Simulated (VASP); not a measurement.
Runs of VASP 6.6.1 on NiSb. The structure is that of space group Fm-3m (No. 225), or close to it. The cells are those of the table. 

| spin | cell | gap on the mesh (eV) | pressure (GPa) | moment (μB) |
| --- | --- | --- | --- | --- |
| collinear | a = 3.722 Å, angles 60.0°, 2 atoms | none | 0.1 | 0.00 |
| collinear, ferromagnetic start | a = 3.725 Å, angles 60.0°, 2 atoms | none | (a) | 0.00 |
| off | a = 3.725 Å, angles 60.0°, 2 atoms | none | -0.2 | - |
| collinear | a = 3.655 Å, angles 60.0°, 2 atoms | none | 6.5 | 0.00 |

Alike in all rows: task single point; level PBE; potentials or basis VASP PAW PBE potentials, release 64 (Ni, Sb); k mesh 12 × 12 × 12; cutoff (eV) 520; smearing gaussian 0.05 eV.

**Question.** Fill in the values left out.

**Answer.** (a) -0.1.

Caveats: spin-orbit coupling is left out, which moves the levels of the heavy elements; an odd number of electrons without spin polarisation forces a metal (at least some runs); a magnetic or distorted state may lie lower (at least some runs); the cell stands under pressure (at least some runs).

A k mesh can miss the band edges, and the runs leave out spin-orbit coupling on Sb.

A gap of «none» marks levels without a gap at the run's occupations.

Timing: 4 timed runs behind this (PBE single point; inputs of 2 atoms) needed 23 to 68 s of wall time each, on one MPI rank of AMD EPYC 9R45 (Zen 5). Launch command: `mpirun -np 1 vasp_std > vasp.out`. The hosts were shared, so the times are rough.
